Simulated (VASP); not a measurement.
**ZnH2I4: relaxation of cell and atoms with PBE**

ZnH2I4:

```
Zn H I
1.0
     7.13787    0.00000    0.00000
     0.00000    7.13787    0.00000
     0.00000    0.00000    4.14472
Zn H I
1 2 4
Cartesian
  0.0000 0.0000 0.0000
  0.0000 3.5689 2.0724
  3.5689 0.0000 2.0724
  1.6570 1.6570 0.0000
  5.4809 1.6570 0.0000
  5.4809 5.4809 0.0000
  1.6570 5.4809 0.0000
```

The cell was generated, and may not be a known phase.

```json
{
  "Program": "VASP 6.6.1",
  "Task": "relaxation of cell and atoms",
  "Functional": "PBE",
  "Potentials or basis": "VASP PAW PBE potentials, release 64 (Zn, H, I)",
  "Cutoff": "500 eV",
  "k mesh": "2 × 2 × 3",
  "Occupations": "gaussian, width 0.15 eV",
  "Spin": "no spin polarisation",
  "Dipole correction": "no",
  "Further INCAR settings": "ALGO = Normal; EDIFF = 1e-07; IBRION = 2; EDIFFG = -0.08; NSW = 36; ISIF = 3"
}
```

The relaxed volume is 32.91 Å³/atom and the relaxed cell is a = 7.327 Å, b = 7.327 Å, c = 4.291 Å, α = 90.00°, β = 90.00°, γ = 90.00°. The space group after relaxing (to 0.1 Å) is P4/mmm (No. 123). The energy gained by relaxing is 206.0 meV/atom. The ionic steps are 10 and the pressure after relaxing is -0.1 GPa. The largest force after relaxing is 0.009 eV/Å and the band gap on the k mesh is zero (bands 21 and 22 overlap by 0.11 eV).

Forces in eV/Å, atoms in the order of the input:
```
Zn   0.000  0.000  0.000
H    0.000  0.000  0.000
H    0.000  0.000  0.000
I    0.006  0.006  0.000
I   -0.006  0.006  0.000
I   -0.006 -0.006  0.000
I    0.006 -0.006  0.000
```

Step by step:
```
step  energy change (eV)  largest force (eV/Å)  pressure (GPa)  volume (Å³)
   1              0.0000                3.3167            7.00       211.17
   2             -1.1803                0.4084           -1.75       253.47
   3             -1.3541                0.2218           -0.24       239.20
   4             -1.3538                0.2558           -0.16       238.62
   5             -1.3728                0.2442           -0.13       237.35
   6             -1.4163                0.2070            0.00       233.51
   7             -1.4272                0.1112            0.51       225.63
   8             -1.4360                0.1606            0.26       228.88
   9             -1.4384                0.1014           -0.30       231.59
  10             -1.4422                0.0091           -0.06       230.38
```

Final structure:
```cif
data_structure
_symmetry_space_group_name_H-M 'P 1'
_symmetry_Int_Tables_number 1
_cell_length_a 7.3272
_cell_length_b 7.3272
_cell_length_c 4.2912
_cell_angle_alpha 90.000
_cell_angle_beta 90.000
_cell_angle_gamma 90.000
_cell_volume 230.38
loop_
_atom_site_label
_atom_site_type_symbol
_atom_site_fract_x
_atom_site_fract_y
_atom_site_fract_z
_atom_site_occupancy
Zn1 Zn 0.00000 0.00000 0.00000 1
H1 H 0.00000 0.50000 0.50000 1
H2 H 0.50000 0.00000 0.50000 1
I1 I 0.25214 0.25214 0.00000 1
I2 I 0.74786 0.25214 0.00000 1
I3 I 0.74786 0.74786 0.00000 1
I4 I 0.25214 0.74786 0.00000 1
```

Levels at points of the mesh, in eV from the Fermi level:
```
           k point  band 17  band 18  band 19  band 20  band 21  band 22  band 23  band 24  band 25
(0.00, 0.00, 0.00)    -0.84    -0.57    -0.57    -0.36     0.08     0.34     0.47     1.42     5.02
(0.50, 0.00, 0.00)    -1.14    -0.62    -0.61    -0.28    -0.03     0.00     0.05     2.47     4.79
(0.50, 0.50, 0.00)    -1.76    -1.15    -0.90    -0.90    -0.90     0.34     0.34     3.30     5.50
```

It took 6.6 min on 1 thread of Intel(R) Xeon(R) Processor (Emerald Rapids) (shared host), peak memory 0.31 GiB.

Caveat: the k points lie up to 0.49 Å⁻¹ apart in the final cell; semilocal functionals underestimate gaps, and a narrow one can read as zero; spin-orbit coupling is left out, which moves the levels of the heavy elements.
